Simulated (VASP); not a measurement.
# SiGeC in VASP: a series of runs, part 2 of 2

VASP 6.6.1.

### 3 Single point, PBE+D3(BJ), collinear spin

File INCAR:

```
PREC = Accurate
ENCUT = 520
EDIFF = 1E-6
ISMEAR = 0
SIGMA = 0.1
LREAL = F
LASPH = T
NELM = 200
ALGO = Normal
ISIF = 2
LWAVE = F
LCHARG = F
ISPIN = 2
MAGMOM = 0 0 2
LORBIT = 11
LDIPOL = T
IDIPOL = 3
DIPOL = 0.5 0.5 0.301
GGA = PE
IVDW = 12
NBANDS = 22
GGA_COMPAT = F
NELMDL = -8
```

File KPOINTS:

```
regular mesh
0
Gamma
  9 9 1
```

File POSCAR:

```
SiGeC
1.0
    3.9206517267      0.0000000000      0.0000000000
   -1.9603258633      3.3953839947      0.0000000000
    0.0000000000      0.0000000000     16.0880094219
Si Ge C
1 1 1
Direct
    0.3333333333      0.6666666667      0.2851819204
    0.6666666667      0.3333333334      0.2486323755
    0.6666666667      0.8333333334      0.3691295874
```

Potentials or basis: VASP PAW PBE potentials, release 64 (Si, Ge_d, C).

Command:

```
> cat potpaw_PBE.64/Si/POTCAR potpaw_PBE.64/Ge_d/POTCAR potpaw_PBE.64/C/POTCAR > POTCAR
> mpirun -np 1 vasp_std > vasp.out
```

OUTCAR:

```text
PREC = Accurate
   ENCUT = 520
   EDIFF = 1E-6
   ISMEAR = 0
   LREAL = F
   LASPH = T
   NELM = 200
   ISIF = 2
   ISPIN = 2
   LORBIT = 11
   GGA = PE
   IVDW = 12
   NELMDL = -8
 IVDW          = 12

 ion  position               nearest neighbor table
   1  0.333  0.667  0.285-   3 1.76   2 2.34   2 2.34   2 2.34
   2  0.667  0.333  0.249-   1 2.34   1 2.34   1 2.34
   3  0.667  0.833  0.369-   1 1.76

  LATTYP: Found a hexagonal cell.
 ALAT       =     3.9206517267
 C/A-ratio  =     4.1034018177

  Lattice vectors:

 A1 = (   3.9206517267,   0.0000000000,   0.0000000000)
 A2 = (  -1.9603258633,   3.3953839947,   0.0000000000)
 A3 = (   0.0000000000,   0.0000000000,  16.0880094219)

Analysis of symmetry for initial positions (statically):
=====================================================================
 Subroutine PRICEL returns:
 Original cell was already a primitive cell.

 Routine SETGRP: Setting up the symmetry group for a
 hexagonal supercell.

 Subroutine GETGRP returns: Found  2 space group operations
 (whereof  2 operations were pure point group operations)
 out of a pool of 24 trial point group operations.

The static configuration has the point symmetry C_1h.

Analysis of symmetry for dynamics (positions and initial velocities):
=====================================================================
 Subroutine PRICEL returns:
 Original cell was already a primitive cell.

 Routine SETGRP: Setting up the symmetry group for a
 hexagonal supercell.

 Subroutine GETGRP returns: Found  2 space group operations
 (whereof  2 operations were pure point group operations)
 out of a pool of 24 trial point group operations.

The dynamic configuration has the point symmetry C_1h.

Analysis of structural, dynamic, and magnetic symmetry:
=====================================================================
 Subroutine PRICEL returns:
 Original cell was already a primitive cell.

 Routine SETGRP: Setting up the symmetry group for a
 hexagonal supercell.

 Subroutine GETGRP returns: Found  2 space group operations
 (whereof  2 operations were pure point group operations)
 out of a pool of 24 trial point group operations.

The overall configuration has the point symmetry C_1h.

 Subroutine INISYM returns: Found  2 space group operations
 (whereof  2 operations are pure point group operations),
 and found     1 'primitive' translations

----------------------------------------------------------------------------------------

                                     Primitive cell

  volume of cell :     214.1655

  direct lattice vectors                    reciprocal lattice vectors
     3.920651727  0.000000000  0.000000000     0.255059635  0.147258749  0.000000000
    -1.960325863  3.395383995  0.000000000     0.000000000  0.294517498  0.000000000
     0.000000000  0.000000000 16.088009422     0.000000000  0.000000000  0.062158094

  length of vectors
     3.920651727  3.920651727 16.088009422     0.294517498  0.294517498  0.062158094

  position of ions in fractional coordinates (direct lattice)
     0.333333333  0.666666667  0.285181920
     0.666666667  0.333333333  0.248632376
     0.666666667  0.833333333  0.369129587

  ion indices of the primitive-cell ions
   primitive index   ion index
                 1           1
[... 76 lines left out ...]
   NSW    =      0    number of steps for IOM
   IBRION =     -1    ionic relax: 0-MD 1-quasi-New 2-CG
   NFREE  =      0    steps in history (QN), initial steepest desc. (CG)
   ISIF   =      2    stress and relaxation
   ISYM   =      2    0-nonsym 1-usesym 2-fastsym
   POTIM  = 0.5000    time-step for ionic-motion
   TEBEG  =    0.0;   TEEND  =   0.0 temperature during run
   PSTRESS=    0.0 pullay stress
   NELECT =      22.0000    total number of electrons
   NUPDOWN=      -1.0000    fix difference up-down
   EMIN   =  10.00;   EMAX   =-10.00  energy-range for DOS
   EFERMI =   0.00;   METHOD = LEGACY
   ISMEAR =     0;   SIGMA  =   0.10  broadening in eV -4-tet -1-fermi 0-gaus
   EFERMI_NEDOS =   21; number of points for ismear=-14 and -15
   IALGO  =     38    algorithm
   IMIX   =      4    mixing-type and parameters
     AMIX     =   0.40;   BMIX     =  1.00
     AMIX_MAG =   1.60;   BMIX_MAG =  1.00
  volume/ion in A,a.u.               =      71.39       481.75
  Fermi-wavevector in a.u.,A,eV,Ry     =   0.766713  1.448877  7.998159  0.587848
  Thomas-Fermi vector in A             =   1.867111
   LORBIT       =     11    0 simple, 1 ext, 2 COOP (PROOUT), +10 PAW based schemes
   GGA     = PE    functional components
   LHFCALC =     F    Hartree Fock is set to
   AEXX    =    0.0000 exact exchange contribution
   IVDW    =    12    specifies the selected vdW correction
   LEPSILON=     F    determine dielectric tensor
   LRPA    =     F    only Hartree local field effects (RPA)
 spin polarized calculation
 Gauss-broadening in eV      SIGMA  =   0.10
  energy-cutoff  :      520.00
  volume of cell :      214.17
 maximum number of plane-waves:      5849
 NGX is ok and might be reduce to    30
   NGX = 15   NGY = 15   NGZ = 59

 number of electron      22.0000006 magnetization      -0.0002098

 number of electron      22.0000006 magnetization       0.0000969

 dipolmoment           0.000000      0.000000      0.164135 electrons x Angstroem

 Free energy of the ion-electron system (eV)
  ---------------------------------------------------
  ext. energy  EPLUGINS =         0.00000000
  ---------------------------------------------------
  free energy    TOTEN  =       -13.33781120 eV

  energy without entropy =      -13.33780494  energy(sigma->0) =      -13.33780807

 E-fermi :  -2.9343     XC(G=0):  -3.2352

 val. band max:       -3.1876212501   @ k =   0.1111   0.0000   0.0000
 cond. band min:      -2.6714349711   @ k =   0.1111   0.0000   0.0000
 fundamental gap:      0.5161862791
 Fermi energy:        -2.9342598439

 spin component 1

 k-point     1 :       0.0000    0.0000    0.0000
  band No.  band energies     occupation
      1     -27.5853      1.00000
      2     -27.5831      1.00000
      3     -27.5425      1.00000
      4     -27.5354      1.00000
      5     -27.5297      1.00000
      6     -15.7676      1.00000
[... 589 lines left out ...]
     21       5.8602      0.00000
     22       6.4179      0.00000

 [... further k-points ...]

 spin component 2

 k-point     1 :       0.0000    0.0000    0.0000
  band No.  band energies     occupation
      1     -27.5853      1.00000
      2     -27.5831      1.00000
      3     -27.5425      1.00000
      4     -27.5354      1.00000
      5     -27.5297      1.00000
      6     -15.7676      1.00000
[... 589 lines left out ...]
     21       5.8541      0.00000
     22       6.4164      0.00000

 [... further k-points ...]

------------------------ aborting loop because EDIFF is reached ----------------------------------------

 vacuum level on the upper side and lower side of the slab       (xc-potential included)         1.076        -1.081

 Edisp (eV)   -0.46627

 E8    (eV) :    -0.1990

  FORCE on cell =-STRESS in cart. coord.  units (eV):
  Direction    XX          YY          ZZ          XY          YZ          ZX
  --------------------------------------------------------------------------------------
  -------------------------------------------------------------------------------------
  Total       2.24969     1.45016     0.37927     0.69241     0.47559     0.82375
  in kB      16.82996    10.84869     2.83733     5.17993     3.55789     6.16251
  external pressure =       10.17 kB  Pullay stress =        0.00 kB

 VOLUME and BASIS-vectors are now :
 -----------------------------------------------------------------------------
  energy-cutoff  :      520.00
  volume of cell :      214.17
      direct lattice vectors                 reciprocal lattice vectors
     3.920651727  0.000000000  0.000000000     0.255059635  0.147258749  0.000000000
    -1.960325863  3.395383995  0.000000000     0.000000000  0.294517498  0.000000000
     0.000000000  0.000000000 16.088009422     0.000000000  0.000000000  0.062158094

 POSITION                                       TOTAL-FORCE (eV/Angst)
 -----------------------------------------------------------------------------------
     -0.00000      2.26359      4.58801        -1.701493     -0.982358      0.507197
      1.96033      1.13179      4.00000         0.760499      0.439075     -0.555430
      0.98016      2.82949      5.93856         0.940994      0.543283      0.048233
 -----------------------------------------------------------------------------------
    total drift:                                0.000044      0.000026     -0.002903

  FREE ENERGIE OF THE ION-ELECTRON SYSTEM (eV)
  ---------------------------------------------------
  free  energy   TOTEN  =       -13.8040813490 eV

  energy  without entropy=      -13.8040750971  energy(sigma->0) =      -13.80407822

 vacuum level on the upper side and lower side of the slab         3.580         1.349

 total charge

# of ion       s       p       d       tot
------------------------------------------
    1        0.791   0.946   0.000   1.737
    2        1.190   1.192  10.020  12.402
    3        1.017   1.143   0.000   2.160
--------------------------------------------------
tot          2.997   3.281  10.020  16.298

 magnetization (x)

# of ion       s       p       d       tot
------------------------------------------
    1       -0.000  -0.000   0.000  -0.000
    2       -0.000  -0.000  -0.000  -0.000
    3       -0.000   0.000   0.000  -0.000
--------------------------------------------------
tot         -0.000  -0.000  -0.000  -0.000
```

OSZICAR:

```text
N       E                     dE             d eps       ncg     rms          rms(c)
DAV:   1     0.140832535836E+03    0.14083E+03   -0.98318E+03  2462   0.102E+03
DAV:   2     0.791112489704E+01   -0.13292E+03   -0.12806E+03  2628   0.291E+02
DAV:   3    -0.129354674575E+02   -0.20847E+02   -0.20654E+02  3084   0.935E+01
[... 18 lines left out ...]
DAV:  22    -0.133376156899E+02   -0.22303E-03   -0.34972E-05  2536   0.243E-02    0.381E-03
DAV:  23    -0.133377448043E+02   -0.12911E-03   -0.17084E-05  2458   0.163E-02    0.216E-03
DAV:  24    -0.133377956070E+02   -0.50803E-04   -0.83789E-06  2316   0.134E-02    0.131E-03
DAV:  25    -0.133378058881E+02   -0.10281E-04   -0.14074E-06  2226   0.701E-03    0.895E-04
DAV:  26    -0.133378109881E+02   -0.50999E-05   -0.75406E-07  2068   0.432E-03    0.505E-04
DAV:  27    -0.133378111957E+02   -0.20760E-06   -0.26304E-07  2202   0.283E-03
   1 F= -.13804081E+02 E0= -.13804078E+02  d E =-.625189E-05  mag=     0.0000
```

Run time: 9.7 min. Hardware: 1 thread of Oxide Virtual Turin-like, shared host; peak memory 0.48 GiB.

Results:

```yaml
Free_energy: -13.8041 eV
Largest_force: 2.029 eV/Å
Band_gap_on_the_k_mesh: 0.52 eV
Net_moment: 0.00 μB per cell
Valence_electrons_inside_the_program's_atomic_spheres: Si 1.74; Ge 12.40; C 2.16
Dispersion_energy_per_atom: -0.155 eV
```

Forces on the atoms (eV/Å):
```
Si  -1.701 -0.982  0.507
Ge   0.760  0.439 -0.555
C    0.941  0.543  0.048
```

### 4 Single point, PBE+D3(BJ), collinear spin

File INCAR:

```
SYSTEM = SiGeC
PREC = Accurate
ENCUT = 520
EDIFF = 1E-6
ISMEAR = 0
SIGMA = 0.1
LREAL = .FALSE.
LASPH = .TRUE.
NELM = 200
ALGO = Normal
ISIF = 2
LWAVE = .FALSE.
LCHARG = .TRUE.
ISPIN = 2
MAGMOM = 0 0 2
LORBIT = 11
LDIPOL = .TRUE.
IDIPOL = 3
DIPOL = 0.5 0.5 0.301
GGA = PE
IVDW = 12
LELF = .TRUE.
LVHAR = .TRUE.
LVACPOTAV = .TRUE.
NBANDS = 22
GGA_COMPAT = .FALSE.
NELMDL = -8
```

File KPOINTS:

```
Automatic mesh
0
G
  9 9 1
  0 0 0
```

POSCAR is that of step 3.

Command:

```
> cat potpaw_PBE.64/Si/POTCAR potpaw_PBE.64/Ge_d/POTCAR potpaw_PBE.64/C/POTCAR > POTCAR
> mpirun -np 1 vasp_std > vasp.out
```

Wall time 10 min (1 thread of Oxide Virtual Turin-like, shared host); peak memory 0.48 GiB.

It converged, with:

```
Free energy                                           : -13.8041 eV
Largest force                                         : 2.029 eV/Å
Band gap on the k mesh                                : 0.52 eV
Net moment                                            : 0.00 μB per cell
Valence electrons inside the program's atomic spheres : Si 1.74; Ge 12.40; C 2.16
Dispersion energy per atom                            : -0.155 eV
```

Forces in eV/Å, atoms in the order of the input:
```
Si  -1.701 -0.982  0.507
Ge   0.760  0.439 -0.555
C    0.941  0.543  0.048
```

Levels at points of the mesh, in eV from the valence-band top:
Spin up:
| k point | band 7 | band 8 | band 9 | band 10 | band 11 | band 12 | band 13 | band 14 | band 15 | band 16 |
| --- | --- | --- | --- | --- | --- | --- | --- | --- | --- | --- |
| (0.00, 0.00, 0.00) | -8.20 | -1.89 | -1.65 | -1.26 | -0.11 | 0.68 | 1.99 | 2.08 | 3.64 | 3.85 |
Spin down:
| k point | band 7 | band 8 | band 9 | band 10 | band 11 | band 12 | band 13 | band 14 | band 15 | band 16 |
| --- | --- | --- | --- | --- | --- | --- | --- | --- | --- | --- |
| (0.00, 0.00, 0.00) | -8.20 | -1.89 | -1.65 | -1.26 | -0.11 | 0.68 | 1.99 | 2.08 | 3.64 | 3.85 |

The gap in the log of VASP goes by the Fermi energy; the results here count the filled bands.